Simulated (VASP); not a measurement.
# PN (P4/mmm) in VASP: a series of runs

PN is run at these levels: PBE+D3(BJ); tasks: single point, relaxation of cell and atoms.

Program: VASP 6.6.1. These are calculated values, not measurements. Logs are shortened: lines on timing, memory, paths and dates and some standing lists are left out, and cuts for length are marked.

### Step 1. The cell of the first run

Symmetry: P4/mmm, No. 123, tetragonal system. The conventional cell has a = 2.725 Å, b = 2.725 Å, c = 3.897 Å, α = 90.00°, β = 90.00°, γ = 90.00°. Within 3.6 Å of P (site symmetry 4/mmm) lie 4 P at 2.72 Å and 8 N at 2.74 Å. N (site symmetry 4/mmm) has 4 N at 2.72 Å and 8 P at 2.74 Å within 3.6 Å.

The cell was generated, and may not be a known phase.

### Step 2. Single point, PBE+D3(BJ)

The input, INCAR:

```
PREC = Accurate
ENCUT = 600
EDIFF = 1E-6
ISMEAR = 0
SIGMA = 0.1
LREAL = False
LASPH = True
NELM = 120
ALGO = Normal
ISIF = 2
LWAVE = False
LCHARG = False
GGA = PE
IVDW = 12
NBANDS = 12
GGA_COMPAT = False
```

The input, KPOINTS:

```
regular mesh
0
Gamma
  6 6 4
```

The input, POSCAR:

```
PN
1.0
    2.7245132600      0.0000000000      0.0000000000
    0.0000000000      2.7245132600      0.0000000000
    0.0000000000      0.0000000000      3.8974249300
P N
1 1
Direct
    0.0000000000      0.0000000000      0.0000000000
    0.5000000000      0.5000000000      0.5000000000
```

Potentials or basis: VASP PAW PBE potentials, release 64 (P, N).

The run is started by

```
$ cat potpaw_PBE.64/P/POTCAR potpaw_PBE.64/N/POTCAR > POTCAR
$ mpirun -np 1 vasp_std > vasp.out
```

OUTCAR:

```text
PREC = Accurate
   ENCUT = 600
   EDIFF = 1E-6
   ISMEAR = 0
   LREAL = False
   LASPH = True
   NELM = 120
   ISIF = 2
   GGA = PE
   IVDW = 12
 IVDW          = 12

 ion  position               nearest neighbor table
   1  0.000  0.000  0.000-
   2  0.500  0.500  0.500-

  LATTYP: Found a simple tetragonal cell.
 ALAT       =     2.7245132600
 C/A-ratio  =     1.4305031975

  Lattice vectors:

 A1 = (   2.7245132600,   0.0000000000,   0.0000000000)
 A2 = (   0.0000000000,   2.7245132600,   0.0000000000)
 A3 = (   0.0000000000,   0.0000000000,   3.8974249300)

Analysis of symmetry for initial positions (statically):
=====================================================================
 Subroutine PRICEL returns:
 Original cell was already a primitive cell.

 Routine SETGRP: Setting up the symmetry group for a
 simple tetragonal supercell.

 Subroutine GETGRP returns: Found 16 space group operations
 (whereof 16 operations were pure point group operations)
 out of a pool of 16 trial point group operations.

The static configuration has the point symmetry D_4h.

Analysis of symmetry for dynamics (positions and initial velocities):
=====================================================================
 Subroutine PRICEL returns:
 Original cell was already a primitive cell.

 Routine SETGRP: Setting up the symmetry group for a
 simple tetragonal supercell.

 Subroutine GETGRP returns: Found 16 space group operations
 (whereof 16 operations were pure point group operations)
 out of a pool of 16 trial point group operations.

The dynamic configuration has the point symmetry D_4h.

 Subroutine INISYM returns: Found 16 space group operations
 (whereof 16 operations are pure point group operations),
 and found     1 'primitive' translations

----------------------------------------------------------------------------------------

                                     Primitive cell

  volume of cell :      28.9305

  direct lattice vectors                    reciprocal lattice vectors
     2.724513260  0.000000000  0.000000000     0.367038037  0.000000000  0.000000000
     0.000000000  2.724513260  0.000000000     0.000000000  0.367038037  0.000000000
     0.000000000  0.000000000  3.897424930     0.000000000  0.000000000  0.256579669

  length of vectors
     2.724513260  2.724513260  3.897424930     0.367038037  0.367038037  0.256579669

  position of ions in fractional coordinates (direct lattice)
     0.000000000  0.000000000  0.000000000
     0.500000000  0.500000000  0.500000000

  ion indices of the primitive-cell ions
   primitive index   ion index
                 1           1
                 2           2

[... 84 lines left out ...]
   EMIN   =  10.00;   EMAX   =-10.00  energy-range for DOS
   EFERMI =   0.00;   METHOD = LEGACY
   ISMEAR =     0;   SIGMA  =   0.10  broadening in eV -4-tet -1-fermi 0-gaus
   EFERMI_NEDOS =   21; number of points for ismear=-14 and -15
   IALGO  =     38    algorithm
   IMIX   =      4    mixing-type and parameters
     AMIX     =   0.40;   BMIX     =  1.00
     AMIX_MAG =   1.60;   BMIX_MAG =  1.00
  volume/ion in A,a.u.               =      14.47        97.62
  Fermi-wavevector in a.u.,A,eV,Ry     =   1.148920  2.171143 17.959910  1.320016
  Thomas-Fermi vector in A             =   2.285592
   LORBIT       =      0    0 simple, 1 ext, 2 COOP (PROOUT), +10 PAW based schemes
   GGA     = PE    functional components
   LHFCALC =     F    Hartree Fock is set to
   AEXX    =    0.0000 exact exchange contribution
   IVDW    =    12    specifies the selected vdW correction
   LEPSILON=     F    determine dielectric tensor
   LRPA    =     F    only Hartree local field effects (RPA)
 non-spin polarized calculation
 Gauss-broadening in eV      SIGMA  =   0.10
  energy-cutoff  :      600.00
  volume of cell :       28.93
 maximum number of plane-waves:       999
 NGX is ok and might be reduce to    24

 number of electron      10.0000001 magnetization

 Free energy of the ion-electron system (eV)
  ---------------------------------------------------
  ext. energy  EPLUGINS =         0.00000000
  ---------------------------------------------------
  free energy    TOTEN  =        -8.47883837 eV

  energy without entropy =       -8.47254766  energy(sigma->0) =       -8.47569302

 E-fermi :   4.6426     XC(G=0): -10.5622

 val. band max:        4.6051123836   @ k =   0.5000   0.3333   0.5000
 cond. band min:       4.6543856861   @ k =   0.5000   0.3333   0.0000
 fundamental gap:      0.0492733026
 Fermi energy:         4.6426302361

 k-point     1 :       0.0000    0.0000    0.0000
  band No.  band energies     occupation
      1     -10.5321      2.00000
      2      -5.0261      2.00000
      3       0.0791      2.00000
      4       4.8571      0.00242
      5       4.8571      0.00242
      6       8.3114      0.00000
      7       9.5885      0.00000
      8       9.5885      0.00000
      9      12.0656      0.00000
     10      12.3394      0.00000
     11      20.3829      0.00000
     12      20.6278      0.00000
[... 331 lines left out ...]
 k-point    24 :       0.5000    0.0000    0.5000
  band No.  band energies     occupation
      1      -7.8449      2.00000
      2      -4.7041      2.00000
      3      -1.5442      2.00000
      4      -0.3213      2.00000
      5       5.7486      0.00000
      6       6.3469      0.00000
      7       8.1141      0.00000
      8      10.4036      0.00000
      9      13.7811      0.00000
     10      16.4459      0.00000
     11      18.3206      0.00000
     12      20.6038      0.00000

 [... further k-points ...]

------------------------ aborting loop because EDIFF is reached ----------------------------------------

 Edisp (eV)   -0.50322

 E8    (eV) :    -0.1691

  FORCE on cell =-STRESS in cart. coord.  units (eV):
  Direction    XX          YY          ZZ          XY          YZ          ZX
  --------------------------------------------------------------------------------------
  -------------------------------------------------------------------------------------
  Total      -4.30725    -4.30725    -5.33588     0.00000     0.00000     0.00000
  in kB    -238.53676  -238.53676  -295.50268     0.00000     0.00000     0.00000
  external pressure =     -257.53 kB  Pullay stress =        0.00 kB

 VOLUME and BASIS-vectors are now :
 -----------------------------------------------------------------------------
  energy-cutoff  :      600.00
  volume of cell :       28.93
      direct lattice vectors                 reciprocal lattice vectors
     2.724513260  0.000000000  0.000000000     0.367038037  0.000000000  0.000000000
     0.000000000  2.724513260  0.000000000     0.000000000  0.367038037  0.000000000
     0.000000000  0.000000000  3.897424930     0.000000000  0.000000000  0.256579669

 POSITION                                       TOTAL-FORCE (eV/Angst)
 -----------------------------------------------------------------------------------
      0.00000      0.00000      0.00000         0.000000      0.000000      0.000000
      1.36226      1.36226      1.94871         0.000000      0.000000      0.000000
 -----------------------------------------------------------------------------------
    total drift:                                0.000000      0.000000     -0.000000

  FREE ENERGIE OF THE ION-ELECTRON SYSTEM (eV)
  ---------------------------------------------------
  free  energy   TOTEN  =        -8.9820628737 eV

  energy  without entropy=       -8.9757721614  energy(sigma->0) =       -8.97891752
```

OSZICAR:

```text
N       E                     dE             d eps       ncg     rms          rms(c)
DAV:   1     0.213652933297E+02    0.21365E+02   -0.51243E+03   720   0.801E+02
DAV:   2    -0.770963332969E+01   -0.29075E+02   -0.27953E+02  1020   0.143E+02
DAV:   3    -0.915917406079E+01   -0.14495E+01   -0.14233E+01   884   0.261E+01
DAV:   4    -0.916644214068E+01   -0.72681E-02   -0.72645E-02   808   0.218E+00
DAV:   5    -0.916648191141E+01   -0.39771E-04   -0.39769E-04   892   0.161E-01    0.612E+00
DAV:   6    -0.980511808910E+01   -0.63864E+00   -0.29147E+01   864   0.156E+01    0.789E+00
DAV:   7    -0.848686789495E+01    0.13183E+01   -0.72912E+00   844   0.881E+00    0.194E+00
DAV:   8    -0.850408824725E+01   -0.17220E-01   -0.58961E-01   808   0.452E+00    0.122E+00
DAV:   9    -0.847857530211E+01    0.25513E-01   -0.13395E-01   836   0.171E+00    0.258E-01
DAV:  10    -0.847880842054E+01   -0.23312E-03   -0.52844E-03   808   0.477E-01    0.585E-02
DAV:  11    -0.847884492660E+01   -0.36506E-04   -0.14210E-04   844   0.753E-02    0.304E-02
DAV:  12    -0.847884133612E+01    0.35905E-05   -0.82736E-05   844   0.480E-02    0.155E-02
DAV:  13    -0.847883860946E+01    0.27267E-05   -0.10442E-05   796   0.198E-02    0.320E-03
DAV:  14    -0.847883837128E+01    0.23818E-06   -0.60448E-07   452   0.575E-03
   1 F= -.89820629E+01 E0= -.89789175E+01  d E =-.629071E-02
```

stdout:

```text
POSCAR found type information on POSCAR P N
 POSCAR found :  2 types and       2 ions
 scaLAPACK will be used
 LDA part: xc-table for (Slater+PW92), standard interpolation
 POSCAR, INCAR and KPOINTS ok, starting setup
 FFT: planning ... GRIDC
 FFT: planning ... GRID_SOFT
 FFT: planning ... GRID
 WAVECAR not read
 entering main loop
```

It took 6.5 s on 1 thread of Intel Xeon 8259CL, shared host; peak memory 0.16 GiB.

What came out:

| Quantity | Value |
| --- | --- |
| Free energy | -8.9821 eV |
| Pressure | -25.8 GPa |
| Band gap on the k mesh | zero (bands 5 and 6 overlap by 3.59 eV) |
| Dispersion energy per atom | -0.252 eV |

Stress tensor (GPa, compression positive):
```
-23.85   0.00   0.00
  0.00 -23.85   0.00
  0.00   0.00 -29.55
```

Caveat: the k points lie up to 0.40 Å⁻¹ apart, too coarse for converged energies and pressures of a metal.

### Step 3. Relaxation of cell and atoms, PBE+D3(BJ)

The input, INCAR:

```
ALGO = Normal
EDIFF = 1E-7
EDIFFG = -0.04
ENCUT = 600
GGA = PE
GGA_COMPAT = F
IBRION = 2
ISIF = 3
ISMEAR = 0
IVDW = 12
LASPH = T
LCHARG = F
LREAL = F
LWAVE = F
NELM = 120
NELMIN = 4
NSW = 90
PREC = Accurate
SIGMA = 0.1
```

The input, KPOINTS:

```
k-points
0
Gamma
  6 6 4
```

POSCAR is that of step 2.

Potentials or basis: VASP PAW PBE potentials, release 64 (P, N).

The run is started by

```
$ cat potpaw_PBE.64/P/POTCAR potpaw_PBE.64/N/POTCAR > POTCAR
$ mpirun -np 1 vasp_std > vasp.out
```

It took 43 s on 1 thread of Intel Xeon 8259CL, shared host; peak memory 0.16 GiB.

The run converged. Its results:

| Item | Value |
| --- | --- |
| Free energy | -10.7757 eV |
| Relaxed volume | 9.29 Å³/atom |
| Relaxed cell | a = 2.615 Å, b = 2.615 Å, c = 2.717 Å, α = 90.00°, β = 90.00°, γ = 90.00° |
| Space group after relaxing (to 0.1 Å) | P4/mmm (No. 123) |
| Energy gained by relaxing | 896.8 meV/atom |
| Ionic steps | 12 |
| Pressure after relaxing | 0.0 GPa |
| Band gap on the k mesh | zero (bands 5 and 6 overlap by 4.69 eV) |
| Dispersion energy per atom | -0.355 eV |

The path:
```
step  energy change (eV)  largest force (eV/Å)  pressure (GPa)  volume (Å³)
   1              0.0000                0.0000          -25.75        28.93
   2             -0.9750                0.0000           -1.39        20.24
   3             -0.9784                0.0000            1.03        19.88
   4             -1.2281                0.0000            1.25        19.46
   5             -1.4982                0.0000            1.32        18.96
   6             -1.7385                0.0000            9.13        17.75
   7             -1.7658                0.0000            3.81        18.21
   8             -1.7838                0.0000            5.73        18.02
   9             -1.7736                0.0000           -5.59        19.29
  10             -1.7929                0.0000            0.65        18.51
  11             -1.7914                0.0000           -1.15        18.69
  12             -1.7937                0.0000           -0.03        18.58
```

Final structure:
```yaml
crystal:
  lattice:
    - [2.61506, 0.00000, 0.00000]
    - [0.00000, 2.61506, 0.00000]
    - [0.00000, 0.00000, 2.71688]
  atoms:
    - { symbol: P, position: [0.00000, 0.00000, 0.00000] }
    - { symbol: N, position: [0.50000, 0.50000, 0.50000] }
```

Levels at points of the mesh, in eV from the Fermi level:
```tsv
k point	band 3	band 4	band 5	band 6	band 7	band 8
(0.00, 0.00, 0.00)	-3.62	-2.69	-2.69	4.93	5.30	7.45
(0.50, 0.00, 0.00)	-1.42	-0.77	-0.52	1.69	3.49	4.71
(0.50, 0.50, 0.00)	-8.79	-8.70	-0.26	4.56	4.56	5.81
(0.00, 0.00, 0.50)	-0.91	-0.91	0.23	2.01	4.33	4.33
(0.50, 0.00, 0.50)	-9.07	-8.90	0.14	4.98	5.38	6.58
(0.50, 0.50, 0.50)	-5.13	-5.10	-5.02	-3.67	-3.67	-3.09
```

Caveat: the k points lie up to 0.58 Å⁻¹ apart in the final cell, too coarse for converged energies and pressures of a metal; the volume moved by over 15 % at a fixed basis, so the end points are rough.

### Step 4. Single point, PBE+D3(BJ), collinear spin, ferromagnetic start

The input, INCAR:

```
PREC = Accurate
ENCUT = 600
EDIFF = 1E-6
ISMEAR = 0
SIGMA = 0.1
LREAL = False
LASPH = True
NELM = 200
ALGO = Normal
ISIF = 2
LWAVE = False
LCHARG = False
ISPIN = 2
MAGMOM = 0 1
LORBIT = 11
GGA = PE
IVDW = 12
NBANDS = 16
GGA_COMPAT = False
```

The input, KPOINTS:

```
regular mesh
0
Gamma
  6 6 4
```

POSCAR is that of step 3.

The run is started by

```
$ cat potpaw_PBE.64/P/POTCAR potpaw_PBE.64/N/POTCAR > POTCAR
$ mpirun -np 1 vasp_std > vasp.out
```

Run time: 62 s. Hardware: 1 thread of Intel Xeon 8259CL, shared host; peak memory 0.18 GiB.

The run converged. Its results:

```yaml
Free_energy: -8.9686 eV
Pressure: -24.6 GPa
Net_moment: 0.44 μB per cell
Site_moments: P -0.02; N +0.34 μB
Valence_electrons_inside_the_program's_atomic_spheres: P 2.19; N 3.30
Dispersion_energy_per_atom: -0.252 eV
```

Stress tensor (GPa, compression positive):
```
-22.23   0.00   0.00
  0.00 -22.23   0.00
  0.00   0.00 -29.45
```

Levels at points of the mesh, in eV from the Fermi level:
Spin up:
```csv
k point,band 1,band 2,band 3,band 4,band 5,band 6,band 7,band 8,band 9,band 10
"(0.00, 0.00, 0.00)",-15.40,-9.85,-4.66,-0.21,-0.21,3.56,4.85,4.85,7.40,7.66
"(0.50, 0.00, 0.00)",-13.18,-10.06,-3.87,-2.04,-1.87,0.17,0.53,5.59,10.38,11.64
"(0.50, 0.50, 0.00)",-12.00,-6.57,-4.72,-4.72,-0.75,0.07,0.07,2.27,5.24,8.93
"(0.00, 0.00, 0.50)",-14.23,-12.57,-0.26,-0.09,0.12,0.12,4.09,4.09,8.10,10.64
"(0.50, 0.00, 0.50)",-12.88,-9.34,-6.26,-5.19,0.60,1.49,3.29,5.75,9.07,11.82
"(0.50, 0.50, 0.50)",-11.88,-6.23,-2.94,-2.94,-2.87,-2.87,-1.92,0.59,7.69,11.87
```
Spin down:
```tsv
k point	band 2	band 3	band 4	band 5	band 6	band 7	band 8	band 9
(0.00, 0.00, 0.00)	-9.52	-4.55	0.56	0.56	3.72	5.02	5.02	7.37
(0.50, 0.00, 0.00)	-10.06	-3.75	-1.52	-1.36	0.01	1.47	5.58	10.36
(0.50, 0.50, 0.00)	-6.65	-4.44	-4.44	-0.33	0.62	0.62	2.08	5.34
(0.00, 0.00, 0.50)	-12.58	-0.26	0.31	1.02	1.02	4.09	4.09	8.12
(0.50, 0.00, 0.50)	-9.39	-6.17	-4.83	1.55	1.85	3.61	5.74	9.14
(0.50, 0.50, 0.50)	-6.31	-2.93	-2.93	-2.17	-2.17	-1.59	0.43	7.88
```

Caveat: the k points lie up to 0.40 Å⁻¹ apart; a moment this small can come from the mesh or the smearing.

### Step 5. Overview

```csv
task,spin,cell,gap on the mesh (eV),pressure (GPa)
single point,off,as given,none,-25.8
relaxation of cell and atoms,off,relaxed,none,0.0
single point,"collinear, ferromagnetic start",as given,none,-24.6
```

Alike in all rows: level PBE+D3(BJ); potentials or basis VASP PAW PBE potentials, release 64 (P, N); k mesh 6 × 6 × 4; cutoff (eV) 600; smearing gaussian 0.1 eV.

Caveats: all runs use coarse meshes; the volume moved by over 15 % at a fixed basis, so the end points are rough (at least some runs); a moment this small can come from the mesh or the smearing (at least some runs).

Absolute energies hang on the potentials; compare differences alone.

The gap in the log of VASP goes by the Fermi energy; the results here count the filled bands.